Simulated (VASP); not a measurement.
# K3RuW in VASP: notebook

The runs below take K3RuW through relaxation of cell and atoms, with PBE.

Program: VASP 6.6.1. These are calculated values, not measurements. Logs are shortened: lines on timing, memory, paths and dates and some standing lists are left out, and cuts for length are marked.

### 1 The cell of the first run

Symmetry: Pm-3m, No. 221, cubic system. The conventional cell has a = 5.064 Å, b = 5.064 Å, c = 5.064 Å, α = 90.00°, β = 90.00°, γ = 90.00°. K (site symmetry 4/mmm) has 2 Ru at 2.53 Å within 3.3 Å. Within 3.3 Å of Ru (site symmetry m-3m) lie 6 K at 2.53 Å. Within 4.7 Å of W (site symmetry m-3m) lie 12 K at 3.58 Å and 8 Ru at 4.39 Å.

The cell was generated, and may not be a known phase.

### 2 Relaxation of cell and atoms, PBE

The input, INCAR:

```
SYSTEM = K3RuW
ALGO = Normal
EDIFF = 1E-7
EDIFFG = -0.08
ENCUT = 500
GGA = PE
GGA_COMPAT = .FALSE.
IBRION = 2
ISIF = 3
ISMEAR = 0
LASPH = .TRUE.
LCHARG = .FALSE.
LREAL = .FALSE.
LWAVE = .FALSE.
NELM = 120
NELMIN = 4
NSW = 36
PREC = Accurate
SIGMA = 0.2
```

The input, KPOINTS:

```
k-points
0
G
  3 3 3
  0 0 0
```

The input, POSCAR:

```
K3RuW
1.0
    5.0641653500      0.0000000000      0.0000000000
    0.0000000000      5.0641653500      0.0000000000
    0.0000000000      0.0000000000      5.0641653500
K Ru W
3 1 1
Direct
    0.5000000000      0.0000000000      0.0000000000
    0.0000000000      0.5000000000      0.0000000000
    0.0000000000      0.0000000000      0.5000000000
    0.0000000000      0.0000000000      0.0000000000
    0.5000000000      0.5000000000      0.5000000000
```

Potentials or basis: VASP PAW PBE potentials, release 64 (K_sv, Ru_pv, W_sv).

Started as:

```console
$ cat potpaw_PBE.64/K_sv/POTCAR potpaw_PBE.64/Ru_pv/POTCAR potpaw_PBE.64/W_sv/POTCAR > POTCAR
$ mpirun -np 1 vasp_std > vasp.out
```

OUTCAR:

```text
SYSTEM = K3RuW
   EDIFF = 1E-7
   EDIFFG = -0.08
   ENCUT = 500
   GGA = PE
   IBRION = 2
   ISIF = 3
   ISMEAR = 0
   LASPH = .TRUE.
   LREAL = .FALSE.
   NELM = 120
   NELMIN = 4
   NSW = 36
   PREC = Accurate

 ion  position               nearest neighbor table
   1  0.500  0.000  0.000-   4 2.53   4 2.53   2 3.58   5 3.58   3 3.58   5 3.58   2 3.58   5 3.58
                             5 3.58   2 3.58   3 3.58   3 3.58   3 3.58   2 3.58
   2  0.000  0.500  0.000-   4 2.53   4 2.53   1 3.58   5 3.58   3 3.58   5 3.58   1 3.58   3 3.58
                             3 3.58   3 3.58   1 3.58   5 3.58   5 3.58   1 3.58
   3  0.000  0.000  0.500-   4 2.53   4 2.53   1 3.58   5 3.58   1 3.58   2 3.58   2 3.58   2 3.58
                             5 3.58   2 3.58   1 3.58   5 3.58   1 3.58   5 3.58
   4  0.000  0.000  0.000-   1 2.53   2 2.53   3 2.53   3 2.53   2 2.53   1 2.53
   5  0.500  0.500  0.500-   1 3.58   2 3.58   3 3.58   1 3.58   2 3.58   1 3.58   3 3.58   1 3.58
                             2 3.58   3 3.58   2 3.58   3 3.58

  LATTYP: Found a simple cubic cell.
 ALAT       =     5.0641653500

  Lattice vectors:

 A1 = (   5.0641653500,   0.0000000000,   0.0000000000)
 A2 = (   0.0000000000,   5.0641653500,   0.0000000000)
 A3 = (   0.0000000000,   0.0000000000,   5.0641653500)

Analysis of symmetry for initial positions (statically):
=====================================================================
 Subroutine PRICEL returns:
 Original cell was already a primitive cell.

 Routine SETGRP: Setting up the symmetry group for a
 simple cubic supercell.

 Subroutine GETGRP returns: Found 48 space group operations
 (whereof 48 operations were pure point group operations)
 out of a pool of 48 trial point group operations.

The static configuration has the point symmetry O_h .

Analysis of symmetry for dynamics (positions and initial velocities):
=====================================================================
 Subroutine PRICEL returns:
 Original cell was already a primitive cell.

 Routine SETGRP: Setting up the symmetry group for a
 simple cubic supercell.

 Subroutine GETGRP returns: Found 48 space group operations
 (whereof 48 operations were pure point group operations)
 out of a pool of 48 trial point group operations.

The dynamic configuration has the point symmetry O_h .

 Subroutine INISYM returns: Found 48 space group operations
 (whereof 48 operations are pure point group operations),
 and found     1 'primitive' translations

----------------------------------------------------------------------------------------

                                     Primitive cell

  volume of cell :     129.8744

  direct lattice vectors                    reciprocal lattice vectors
     5.064165350  0.000000000  0.000000000     0.197465906  0.000000000  0.000000000
     0.000000000  5.064165350  0.000000000     0.000000000  0.197465906  0.000000000
     0.000000000  0.000000000  5.064165350     0.000000000  0.000000000  0.197465906

  length of vectors
     5.064165350  5.064165350  5.064165350     0.197465906  0.197465906  0.197465906

  position of ions in fractional coordinates (direct lattice)
     0.500000000  0.000000000  0.000000000
     0.000000000  0.500000000  0.000000000
     0.000000000  0.000000000  0.500000000
     0.000000000  0.000000000  0.000000000
     0.500000000  0.500000000  0.500000000

  ion indices of the primitive-cell ions
   primitive index   ion index
                 1           1
                 2           2
                 3           3
                 4           4
                 5           5

----------------------------------------------------------------------------------------

 KPOINTS: k-points

Automatic generation of k-mesh.
 Grid dimensions read from file:
 generate k-points for:    3    3    3

 Generating k-lattice:

  Cartesian coordinates                     Fractional coordinates (reciprocal lattice)
     0.065821969  0.000000000  0.000000000     0.333333333  0.000000000  0.000000000
     0.000000000  0.065821969  0.000000000     0.000000000  0.333333333  0.000000000
     0.000000000  0.000000000  0.065821969     0.000000000  0.000000000  0.333333333

  Length of vectors
     0.065821969  0.065821969  0.065821969

  Shift w.r.t. Gamma in fractional coordinates (k-lattice)
     0.000000000  0.000000000  0.000000000

 Subroutine IBZKPT returns following result:
 ===========================================

 Found      4 irreducible k-points:

 Following reciprocal coordinates:
            Coordinates               Weight
  0.000000  0.000000  0.000000      1.000000
  0.333333  0.000000  0.000000      6.000000
  0.333333  0.333333  0.000000     12.000000
  0.333333  0.333333  0.333333      8.000000
   k-points           NKPTS =      4   k-points in BZ     NKDIM =      4   number of bands    NBANDS=     33
   number of dos      NEDOS =    301   number of ions     NIONS =      5
   total plane-waves  NPLWV =  64000
   dimension x,y,z NGX =    40 NGY =   40 NGZ =   40
   dimension x,y,z NGXF=    80 NGYF=   80 NGZF=   80
   ions per type =               3   1   1
   NGX,Y,Z   is equivalent  to a cutoff of  13.13, 13.13, 13.13 a.u.
   NGXF,Y,Z  is equivalent  to a cutoff of  26.26, 26.26, 26.26 a.u.
 SYSTEM =  K3RuW
   PREC   = accura    normal or accurate (medium, high low for compatibility)
   ISTART =      0    job   : 0-new  1-cont  2-samecut
   ICHARG =      2    charge: 1-file 2-atom 10-const
   ISPIN  =      1    spin polarized calculation?
   LNONCOLLINEAR =      F non collinear calculations
   LSORBIT =      F    spin-orbit coupling
   LASPH  =      T    aspherical Exc in radial PAW
   ENCUT  =  500.0 eV  36.75 Ry    6.06 a.u.   9.23  9.23  9.23*2*pi/ulx,y,z
   NELM   =    120;   NELMIN=  4; NELMDL= -5     # of ELM steps
   EDIFF  = 0.1E-06   stopping-criterion for ELM
   LREAL  =      F    real-space projection
   EDIFFG = -.8E-01   stopping-criterion for IOM
   NSW    =     36    number of steps for IOM
   IBRION =      2    ionic relax: 0-MD 1-quasi-New 2-CG
   NFREE  =      1    steps in history (QN), initial steepest desc. (CG)
   ISIF   =      3    stress and relaxation
   ISYM   =      2    0-nonsym 1-usesym 2-fastsym
   POTIM  = 0.5000    time-step for ionic-motion
   TEBEG  =    0.0;   TEEND  =   0.0 temperature during run
   PSTRESS=    0.0 pullay stress
   NELECT =      55.0000    total number of electrons
   NUPDOWN=      -1.0000    fix difference up-down
   EMIN   =  10.00;   EMAX   =-10.00  energy-range for DOS
   EFERMI =   0.00;   METHOD = LEGACY
   ISMEAR =     0;   SIGMA  =   0.20  broadening in eV -4-tet -1-fermi 0-gaus
   EFERMI_NEDOS =   21; number of points for ismear=-14 and -15
   IALGO  =     38    algorithm
   IMIX   =      4    mixing-type and parameters
     AMIX     =   0.40;   BMIX     =  1.00
     AMIX_MAG =   1.60;   BMIX_MAG =  1.00
  volume/ion in A,a.u.               =      25.97       175.29
  Fermi-wavevector in a.u.,A,eV,Ry     =   1.229385  2.323200 20.563669  1.511387
  Thomas-Fermi vector in A             =   2.364274
   LORBIT       =      0    0 simple, 1 ext, 2 COOP (PROOUT), +10 PAW based schemes
   GGA     = PE    functional components
   LHFCALC =     F    Hartree Fock is set to
   AEXX    =    0.0000 exact exchange contribution
   IVDW    =     0    specifies the selected vdW correction
   LEPSILON=     F    determine dielectric tensor
   LRPA    =     F    only Hartree local field effects (RPA)
 conjugate gradient relaxation of ions
 non-spin polarized calculation
 Gauss-broadening in eV      SIGMA  =   0.20
  energy-cutoff  :      500.00
  volume of cell :      129.87
 maximum number of plane-waves:      3306
 NGX is ok and might be reduce to    40
   NGX = 19   NGY = 19   NGZ = 19

--------------------------------------- Ionic step        1  -------------------------------------------

 number of electron      55.0000001 magnetization

 Free energy of the ion-electron system (eV)
  ---------------------------------------------------
  ext. energy  EPLUGINS =         0.00000000
  ---------------------------------------------------
  free energy    TOTEN  =       -10.68331720 eV

  energy without entropy =      -10.32130517  energy(sigma->0) =      -10.50231118

 E-fermi :   3.1564     XC(G=0):  -9.4478

 val. band max:        3.1535592806   @ k =   0.3333   0.0000   0.0000
 cond. band min:       3.1995287263   @ k =   0.3333   0.3333   0.0000
 fundamental gap:      0.0459694457
 Fermi energy:         3.1564413238

 k-point     1 :       0.0000    0.0000    0.0000
  band No.  band energies     occupation
      1     -70.7267      2.00000
      2     -38.0328      2.00000
      3     -38.0328      2.00000
      4     -38.0328      2.00000
      5     -34.9073      2.00000
      6     -34.9073      2.00000
[... 25 lines left out ...]
     32       6.5539      0.00000
     33       6.5539      0.00000
[... 245 lines left out ...]
 POSITION                                       TOTAL-FORCE (eV/Angst)
 -----------------------------------------------------------------------------------
      3.02995     -0.00000      0.00000         0.000000      0.000000      0.000000
     -0.00000      3.02995      0.00000         0.000000      0.000000      0.000000
     -0.00000      0.00000      3.02995         0.000000     -0.000000      0.000000
      0.00000      0.00000      0.00000         0.000000      0.000000      0.000000
      3.02995      3.02995      3.02995        -0.000000     -0.000000      0.000000
 -----------------------------------------------------------------------------------
    total drift:                               -0.000000      0.000000     -0.000000

  FREE ENERGIE OF THE ION-ELECTRON SYSTEM (eV)
  ---------------------------------------------------
  free  energy   TOTEN  =       -11.8808010101 eV

  energy  without entropy=      -11.2950317259  energy(sigma->0) =      -11.58791637

--------------------------------------- Ionic step        5  -------------------------------------------

 number of electron      55.0000024 magnetization

 Free energy of the ion-electron system (eV)
  ---------------------------------------------------
  ext. energy  EPLUGINS =         0.00000000
  ---------------------------------------------------
  free energy    TOTEN  =       -11.93887555 eV

  energy without entropy =      -11.41058846  energy(sigma->0) =      -11.67473201

 E-fermi :   0.8924     XC(G=0):  -7.6287

 val. band max:        0.8652514920   @ k =   0.3333   0.0000   0.0000
 cond. band min:       0.8933648928   @ k =   0.3333   0.0000   0.0000
 fundamental gap:      0.0281134007
 Fermi energy:         0.8924432263

 k-point     1 :       0.0000    0.0000    0.0000
  band No.  band energies     occupation
      1     -73.2499      2.00000
      2     -39.9052      2.00000
      3     -39.9052      2.00000
      4     -39.9052      2.00000
      5     -37.4089      2.00000
      6     -37.4089      2.00000
[... 25 lines left out ...]
     32       3.2132      0.00000
     33       3.2132      0.00000
[... 119 lines left out ...]
 VOLUME and BASIS-vectors are now :
 -----------------------------------------------------------------------------
  energy-cutoff  :      500.00
  volume of cell :      201.19
      direct lattice vectors                 reciprocal lattice vectors
     5.859655534 -0.000000000  0.000000000     0.170658496  0.000000000  0.000000000
    -0.000000000  5.859655534  0.000000000     0.000000000  0.170658496 -0.000000000
    -0.000000000  0.000000000  5.859655534    -0.000000000 -0.000000000  0.170658496

 POSITION                                       TOTAL-FORCE (eV/Angst)
 -----------------------------------------------------------------------------------
      2.92983     -0.00000      0.00000         0.000000     -0.000000      0.000000
     -0.00000      2.92983      0.00000         0.000000      0.000000      0.000000
     -0.00000      0.00000      2.92983         0.000000     -0.000000      0.000000
      0.00000      0.00000      0.00000         0.000000      0.000000      0.000000
      2.92983      2.92983      2.92983        -0.000000     -0.000000      0.000000
 -----------------------------------------------------------------------------------
    total drift:                                0.000000      0.000000     -0.000000

  FREE ENERGIE OF THE ION-ELECTRON SYSTEM (eV)
  ---------------------------------------------------
  free  energy   TOTEN  =       -11.9388755491 eV

  energy  without entropy=      -11.4105884626  energy(sigma->0) =      -11.67473201

 reached required accuracy - stopping structural energy minimisation
```

Run time: 98 s. Hardware: 1 thread of Intel Xeon 6975P-C (Granite Rapids), shared host; peak memory 0.25 GiB.

Results:

| Property | Result |
| --- | --- |
| Free energy | -11.9389 eV |
| Relaxed volume | 40.24 Å³/atom |
| Relaxed cell | a = 5.860 Å, b = 5.860 Å, c = 5.860 Å, α = 90.00°, β = 90.00°, γ = 90.00° |
| Space group after relaxing (to 0.1 Å) | Pm-3m (No. 221) |
| Energy gained by relaxing | 251.1 meV/atom |
| Ionic steps | 5 |
| Pressure after relaxing | -0.1 GPa |
| Band gap on the k mesh | zero (an odd number of electrons rules out a gap without spin polarisation) |

Step by step:
```tsv
step	energy change (eV)	largest force (eV/Å)	pressure (GPa)	volume (Å³)
1	0.0000	0.0000	9.03	129.87
2	-0.9812	0.0000	2.74	159.39
3	-1.1994	0.0000	1.00	178.89
4	-1.1975	0.0000	-0.72	222.53
5	-1.2556	0.0000	-0.10	201.19
```

Final structure:
```yaml
crystal:
  lattice:
    - [5.85966, 0.00000, 0.00000]
    - [0.00000, 5.85966, 0.00000]
    - [0.00000, 0.00000, 5.85966]
  atoms:
    - { symbol: K, position: [0.50000, 0.00000, 0.00000] }
    - { symbol: K, position: [0.00000, 0.50000, 0.00000] }
    - { symbol: K, position: [0.00000, 0.00000, 0.50000] }
    - { symbol: Ru, position: [0.00000, 0.00000, 0.00000] }
    - { symbol: W, position: [0.50000, 0.50000, 0.50000] }
```

Caveat: the k points lie up to 0.36 Å⁻¹ apart in the final cell, too coarse for converged energies and pressures of a metal; the volume moved by over 15 % at a fixed basis, so the end points are rough; spin-orbit coupling is left out, which moves the levels of the heavy elements.

(Part 1 of 2 ends here.)

The gap in the log of VASP goes by the Fermi energy; the results here count the filled bands.